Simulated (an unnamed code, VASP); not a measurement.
# One calculation of Sc, two programs

```
Sc
1.0
     0.00000    3.26703    3.26703
     3.26703    0.00000    3.26703
     3.26703    3.26703    0.00000
Sc
2
Direct
  0.87500 0.87500 0.87500
  0.12500 0.12500 0.12500
```

Alike in both runs: functional PBE; k mesh 12 × 12 × 12; occupations fermi-dirac, width 0.08 eV; no spin polarisation.

The unnamed code relaxed the structure, and its values are those at the end. VASP's run is a single point on that final structure, the one shown.

|  | VASP | unnamed code |
| --- | --- | --- |
| version | VASP 6.6.1 | unnamed code |
| potentials or method | VASP PAW PBE potentials, release 64 (Sc_sv) | PAW with the unnamed code's default frozen-core files, scalar-relativistic |
| plane-wave cutoff (eV) | 520 | 420 |
| valence electrons in the cell | 22 | 22 |

```tsv
	VASP	unnamed code	unnamed code less VASP
pressure (GPa)	0.0	0.0	0.00
```

How long it took:

|  | unnamed code | VASP |
| --- | --- | --- |
| wall time | 9.3 s | not given |
| run on | 1 thread | 1 core |
| processor | Intel Xeon 6975P-C (Granite Rapids) | Intel Xeon 8481C |
| launch command | `dft run input.yaml --threads 1 --pin off --max-ram 2048MiB --backend cpu --events-out ev --progress --plain --runs-dir out` | `mpirun -np 1 vasp_std > vasp.out` |

Each run was timed once on a shared host, so it is rough. The unnamed code's time covers its whole relaxation, of 5 steps. The unnamed code was a development build. These times show the scale of the cost.
